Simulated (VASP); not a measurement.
# BAs (F-43m) in VASP: further runs

BAs is run at these levels: PBEsol; tasks: single point.

Program: VASP 6.6.1. These are calculated values, not measurements. Logs are shortened: lines on timing, memory, paths and dates and some standing lists are left out, and cuts for length are marked.

## 1. The cell of the first run

The structure is cubic, space group F-43m (No. 216). Conventional cell: a = 5.047 Å, b = 5.047 Å, c = 5.047 Å, α = 90.00°, β = 90.00°, γ = 90.00°. B (site symmetry -43m) has 4 As at 2.19 Å within 2.9 Å. As (site symmetry -43m) has 4 B at 2.19 Å within 2.9 Å.

## 2. Single point, PBEsol

Contents of INCAR:

```
SYSTEM = BAs
PREC = Accurate
ENCUT = 500
EDIFF = 1E-6
ISMEAR = 0
SIGMA = 0.05
LREAL = .False.
LASPH = .True.
NELM = 120
ALGO = Normal
ISIF = 2
LWAVE = .False.
LCHARG = .True.
GGA = PS
LELF = .True.
LVHAR = .True.
NBANDS = 11
GGA_COMPAT = .False.
```

Contents of KPOINTS:

```
regular mesh
0
Gamma
  6 6 6
  0 0 0
```

Contents of POSCAR:

```
BAs
1.0
    0.0000000000      2.5235980266      2.5235980266
    2.5235980266      0.0000000000      2.5235980266
    2.5235980266      2.5235980266      0.0000000000
B As
1 1
Direct
    0.0000000000      0.0000000000      0.0000000000
    0.2500000000      0.2500000000      0.2500000000
```

Potentials or basis: VASP PAW PBE potentials, release 64 (B, As).

On the command line:

```console
cat potpaw_PBE.64/B/POTCAR potpaw_PBE.64/As/POTCAR > POTCAR
mpirun -np 1 vasp_std > vasp.out
```

OUTCAR:

```text
SYSTEM = BAs
   PREC = Accurate
   ENCUT = 500
   EDIFF = 1E-6
   ISMEAR = 0
   LREAL = .False.
   LASPH = .True.
   NELM = 120
   ISIF = 2
   GGA = PS

 ion  position               nearest neighbor table
   1  0.000  0.000  0.000-   2 2.19   2 2.19   2 2.19   2 2.19
   2  0.250  0.250  0.250-   1 2.19   1 2.19   1 2.19   1 2.19

  LATTYP: Found a face centered cubic cell.
 ALAT       =     5.0471960532

  Lattice vectors:

 A1 = (   0.0000000000,   2.5235980266,   2.5235980266)
 A2 = (   2.5235980266,   0.0000000000,   2.5235980266)
 A3 = (   2.5235980266,   2.5235980266,   0.0000000000)

Analysis of symmetry for initial positions (statically):
=====================================================================
 Subroutine PRICEL returns:
 Original cell was already a primitive cell.

 Routine SETGRP: Setting up the symmetry group for a
 face centered cubic supercell.

 Subroutine GETGRP returns: Found 24 space group operations
 (whereof 24 operations were pure point group operations)
 out of a pool of 48 trial point group operations.

The static configuration has the point symmetry T_d .

Analysis of symmetry for dynamics (positions and initial velocities):
=====================================================================
 Subroutine PRICEL returns:
 Original cell was already a primitive cell.

 Routine SETGRP: Setting up the symmetry group for a
 face centered cubic supercell.

 Subroutine GETGRP returns: Found 24 space group operations
 (whereof 24 operations were pure point group operations)
 out of a pool of 48 trial point group operations.

The dynamic configuration has the point symmetry T_d .

 Subroutine INISYM returns: Found 24 space group operations
 (whereof 24 operations are pure point group operations),
 and found     1 'primitive' translations

----------------------------------------------------------------------------------------

                                     Primitive cell

  volume of cell :      32.1433

  direct lattice vectors                    reciprocal lattice vectors
     0.000000000  2.523598027  2.523598027    -0.198129811  0.198129811  0.198129811
     2.523598027  0.000000000  2.523598027     0.198129811 -0.198129811  0.198129811
     2.523598027  2.523598027  0.000000000     0.198129811  0.198129811 -0.198129811

  length of vectors
     3.568906555  3.568906555  3.568906555     0.343170899  0.343170899  0.343170899

[... 78 lines left out ...]
   ISYM   =      2    0-nonsym 1-usesym 2-fastsym
   POTIM  = 0.5000    time-step for ionic-motion
   TEBEG  =    0.0;   TEEND  =   0.0 temperature during run
   PSTRESS=    0.0 pullay stress
   NELECT =       8.0000    total number of electrons
   NUPDOWN=      -1.0000    fix difference up-down
   EMIN   =  10.00;   EMAX   =-10.00  energy-range for DOS
   EFERMI =   0.00;   METHOD = LEGACY
   ISMEAR =     0;   SIGMA  =   0.05  broadening in eV -4-tet -1-fermi 0-gaus
   EFERMI_NEDOS =   21; number of points for ismear=-14 and -15
   IALGO  =     38    algorithm
   IMIX   =      4    mixing-type and parameters
     AMIX     =   0.40;   BMIX     =  1.00
     AMIX_MAG =   1.60;   BMIX_MAG =  1.00
  volume/ion in A,a.u.               =      16.07       108.46
  Fermi-wavevector in a.u.,A,eV,Ry     =   1.029773  1.945988 14.428047  1.060432
  Thomas-Fermi vector in A             =   2.163837
   LORBIT       =      0    0 simple, 1 ext, 2 COOP (PROOUT), +10 PAW based schemes
   GGA     = PS    functional components
   LHFCALC =     F    Hartree Fock is set to
   AEXX    =    0.0000 exact exchange contribution
   IVDW    =     0    specifies the selected vdW correction
   LEPSILON=     F    determine dielectric tensor
   LRPA    =     F    only Hartree local field effects (RPA)
 non-spin polarized calculation
 Gauss-broadening in eV      SIGMA  =   0.05
  energy-cutoff  :      500.00
  volume of cell :       32.14
 maximum number of plane-waves:       869
 NGX is ok and might be reduce to    28

 number of electron       8.0000000 magnetization

 Free energy of the ion-electron system (eV)
  ---------------------------------------------------
  ext. energy  EPLUGINS =         0.00000000
  ---------------------------------------------------
  free energy    TOTEN  =       -11.89661444 eV

  energy without entropy =      -11.89661444  energy(sigma->0) =      -11.89661444

 E-fermi :   4.6417     XC(G=0): -10.0399

 val. band max:        4.3538973211   @ k =   0.0000   0.0000   0.0000
 cond. band min:       5.6571558880   @ k =   0.3333   0.3333   0.0000
 fundamental gap:      1.3032585669
 Fermi energy:         4.6417117578

 k-point     1 :       0.0000    0.0000    0.0000
  band No.  band energies     occupation
      1      -9.6851      2.00000
      2       4.3539      2.00000
      3       4.3539      2.00000
      4       4.3539      2.00000
      5       7.0618      0.00000
      6       7.4029      0.00000
      7       7.4029      0.00000
      8       7.4029      0.00000
      9      12.9577      0.00000
     10      16.6340      0.00000
     11      16.6340      0.00000
[... 197 lines left out ...]
 k-point    16 :      -0.3333    0.5000    0.1667
  band No.  band energies     occupation
      1      -6.2380      2.00000
      2      -3.0776      2.00000
      3       0.0129      2.00000
      4       0.1963      2.00000
      5       7.9397      0.00000
      6       7.9481      0.00000
      7      11.9488      0.00000
      8      12.2001      0.00000
      9      15.3278      0.00000
     10      17.9964      0.00000
     11      18.9717      0.00000

------------------------ aborting loop because EDIFF is reached ----------------------------------------

  FORCE on cell =-STRESS in cart. coord.  units (eV):
  Direction    XX          YY          ZZ          XY          YZ          ZX
  --------------------------------------------------------------------------------------
  -------------------------------------------------------------------------------------
  Total       -3.2987277     -3.2987277     -3.2987277      0.0000000      0.0000000      0.0000000
  in kB     -164.4244929   -164.4244929   -164.4244929      0.0000000      0.0000000      0.0000000
  external PRESSURE =    -164.4244929 kB  Pullay stress =       0.0000000 kB

 VOLUME and BASIS-vectors are now :
 -----------------------------------------------------------------------------
  energy-cutoff  :      500.00
  volume of cell :       32.14
      direct lattice vectors                 reciprocal lattice vectors
     0.000000000  2.523598027  2.523598027    -0.198129811  0.198129811  0.198129811
     2.523598027  0.000000000  2.523598027     0.198129811 -0.198129811  0.198129811
     2.523598027  2.523598027  0.000000000     0.198129811  0.198129811 -0.198129811

 POSITION                                       TOTAL-FORCE (eV/Angst)
 -----------------------------------------------------------------------------------
      0.00000      0.00000      0.00000         0.000000      0.000000      0.000000
      1.26180      1.26180      1.26180        -0.000000     -0.000000     -0.000000
 -----------------------------------------------------------------------------------
    total drift:                                0.000000      0.000000      0.000000

  FREE ENERGIE OF THE ION-ELECTRON SYSTEM (eV)
  ---------------------------------------------------
  free  energy   TOTEN  =       -11.8966144436 eV

  energy  without entropy=      -11.8966144436  energy(sigma->0) =      -11.89661444
```

OSZICAR:

```text
N       E                     dE             d eps       ncg     rms          rms(c)
DAV:   1     0.912952086584E+01    0.91295E+01   -0.34688E+03   352   0.602E+02
DAV:   2    -0.114911019744E+02   -0.20621E+02   -0.19620E+02   470   0.934E+01
DAV:   3    -0.122447273735E+02   -0.75363E+00   -0.75120E+00   444   0.166E+01
DAV:   4    -0.122477440562E+02   -0.30167E-02   -0.30163E-02   399   0.116E+00
DAV:   5    -0.122477499939E+02   -0.59377E-05   -0.59377E-05   417   0.560E-02    0.378E+00
DAV:   6    -0.119414090033E+02    0.30634E+00   -0.90491E-01   370   0.344E+00    0.192E+00
DAV:   7    -0.119034221646E+02    0.37987E-01   -0.87351E-02   403   0.149E+00    0.807E-01
DAV:   8    -0.118963958474E+02    0.70263E-02   -0.13690E-02   385   0.628E-01    0.741E-02
DAV:   9    -0.118965475733E+02   -0.15173E-03   -0.67042E-04   394   0.137E-01    0.370E-02
DAV:  10    -0.118966113397E+02   -0.63766E-04   -0.87160E-05   361   0.543E-02    0.813E-03
DAV:  11    -0.118966141320E+02   -0.27923E-05   -0.24010E-06   428   0.106E-02    0.596E-03
DAV:  12    -0.118966144436E+02   -0.31156E-06   -0.11350E-06   337   0.557E-03
   1 F= -.11896614E+02 E0= -.11896614E+02  d E =-.159503E-17
```

Wall time 8.9 s (1 thread of Intel Xeon 8259CL, shared host); peak memory 0.15 GiB.

What came out:

* Free energy: -11.8966 eV
* Pressure: -16.4 GPa
* Band gap on the k mesh: 1.30 eV (least direct gap 2.71 eV)

Caveat: the cell stands under tension; the PAW data sets were made with another functional, which shifts forces and pressure a little. A k mesh can miss the band edges.

## 3. Single point, PBEsol (13.55 Å³/atom)

This run uses another cell than the first one, of 13.55 Å³/atom.

Contents of INCAR:

```
PREC = Accurate
ENCUT = 500
EDIFF = 1E-6
ISMEAR = 0
SIGMA = 0.02
LREAL = False
LASPH = True
NELM = 120
ALGO = Normal
ISIF = 2
LWAVE = False
LCHARG = False
GGA = PS
NBANDS = 11
GGA_COMPAT = False
```

Contents of KPOINTS:

```
regular mesh
0
Gamma
  10 10 10
```

Contents of POSCAR:

```
BAs
1.0
    0.0000000000      2.3842000000      2.3842000000
    2.3842000000      0.0000000000      2.3842000000
    2.3842000000      2.3842000000      0.0000000000
B As
1 1
Direct
    0.0000000000      0.0000000000      0.0000000000
    0.2500000000      0.2500000000      0.2500000000
```

Potentials or basis: VASP PAW PBE potentials, release 64 (B, As).

On the command line:

```console
cat potpaw_PBE.64/B/POTCAR potpaw_PBE.64/As/POTCAR > POTCAR
mpirun -np 1 vasp_std > vasp.out
```

Run time: 16 s. Hardware: 1 thread of Intel Xeon 8259CL, shared host; peak memory 0.16 GiB.

Results (log left out):

| Item | Value |
| --- | --- |
| Free energy | -12.2032 eV |
| Pressure | 0.8 GPa |
| Band gap on the k mesh | 1.07 eV (least direct gap 3.25 eV) |

Levels at points of the mesh, in eV from the valence-band top:
```tsv
k point	band 2	band 3	band 4	band 5	band 6	band 7
(0.00, 0.00, 0.00)	0.00	0.00	0.00	3.25	3.25	3.25
(0.50, 0.00, 0.00)	-8.87	-1.84	-1.84	2.69	4.73	4.73
(0.50, 0.50, 0.00)	-8.56	-4.13	-4.13	1.31	1.33	11.40
```

Caveat: the PAW data sets were made with another functional, which shifts forces and pressure a little. A k mesh can miss the band edges.
